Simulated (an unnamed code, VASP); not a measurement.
## Two plane-wave programs on ZrGe2Pd3

File INCAR:

```
SYSTEM = ZrGe2Pd3
ALGO = Normal
EDIFF = 1E-7
EDIFFG = -0.08
ENCUT = 600
GGA = PE
IBRION = 2
ISIF = 3
ISMEAR = 0
LASPH = .TRUE.
LCHARG = .FALSE.
LREAL = .FALSE.
LWAVE = .FALSE.
NELM = 80
NSW = 36
PREC = Accurate
SIGMA = 0.2
```

File KPOINTS:

```
k-points
0
G
  4 4 3
  0 0 0
```

POSCAR

```
ZrGe2Pd3
1.0
    4.2893322100      0.0000000000      0.0000000000
   -2.1446661100      3.7146706600      0.0000000000
    0.0000000000      0.0000000000      6.6847700200
Zr Ge Pd
1 2 3
Direct
    0.0000000000      0.0000000000      0.0000000000
    0.0000000000      0.0000000000      0.6738433200
    0.0000000000      0.0000000000      0.3261566800
    0.5000000000      0.0000000000      0.5000000000
    0.0000000000      0.5000000000      0.5000000000
    0.5000000000      0.5000000000      0.5000000000
```

Input for the unnamed code:

```yaml
crystal:
  lattice:
    - [4.28933221, 0.0, 0.0]
    - [-2.14466611, 3.71467066, 0.0]
    - [0.0, 0.0, 6.68477002]
  atoms:
    - { symbol: Zr, position: [0.0, 0.0, 0.0] }
    - { symbol: Ge, position: [0.0, 0.0, 0.67384332] }
    - { symbol: Ge, position: [0.0, 0.0, 0.32615668] }
    - { symbol: Pd, position: [0.5, 0.0, 0.5] }
    - { symbol: Pd, position: [0.0, 0.5, 0.5] }
    - { symbol: Pd, position: [0.5, 0.5, 0.5] }
basis:
  ecutwfc: 420
kpoints:
  mp_grid: { grid: [4, 4, 3] }
hamiltonian:
  xc: pbe
scf:
  occupations: { method: gaussian, width: 0.2 }
  lower_state_search: "off"
output:
  forces: true
  stress: true
  eigenvalues: true
relax:
  adjacent_minimum: "off"
  f_tol: 0.08
  max_steps: 16
  cell: { stress_tol: 0.8 }
```

Alike in both runs: task relaxation of cell and atoms; functional PBE; k mesh 4 × 4 × 3; occupations gaussian, width 0.2 eV; no spin polarisation.

|  | VASP | unnamed code |
| --- | --- | --- |
| version | VASP 6.6.1 | unnamed code |
| potentials or method | VASP PAW PBE potentials, release 64 (Zr_sv, Ge_d, Pd), cutoff 600 eV | scalar-relativistic, plane waves, PAW |
| valence electrons in the cell | 70 | 94 |

The unnamed code gave:

```
gap on the k mesh at the Fermi level, each at its own relaxed structure (eV) : none
relaxed volume (Å³/atom)                                                     : 28.84
relaxed cell length with the largest relative difference (Å)                 : 5.084
```

Problem. Which values does VASP return?

Solution. gap on the k mesh at the Fermi level, each at its own relaxed structure (eV): none; relaxed volume (Å³/atom): 28.69; relaxed cell length with the largest relative difference (Å): 5.075.

A gap of «none» marks a metal or a gap that the smearing closes. VASP's potentials hold 70 valence electrons a cell and the unnamed code's 94, so a difference there can come from the potentials and not from the codes.

The k mesh is coarse, so the values compare programs but aren't converged. Noted on VASP's run: the volume moved by over 15 %.

Time and hardware:

- unnamed code: 47 s of wall time on 1 thread of an Intel Xeon at 2.7 GHz, started by `dft run input.yaml --threads 1 --pin off --max-ram 2560MiB --backend cpu --events-out ev --progress --plain --runs-dir out`.

Each time is that of a single run on a shared host, so it is rough. The unnamed code's time covers its whole relaxation, of 10 steps. The unnamed code was a development build.
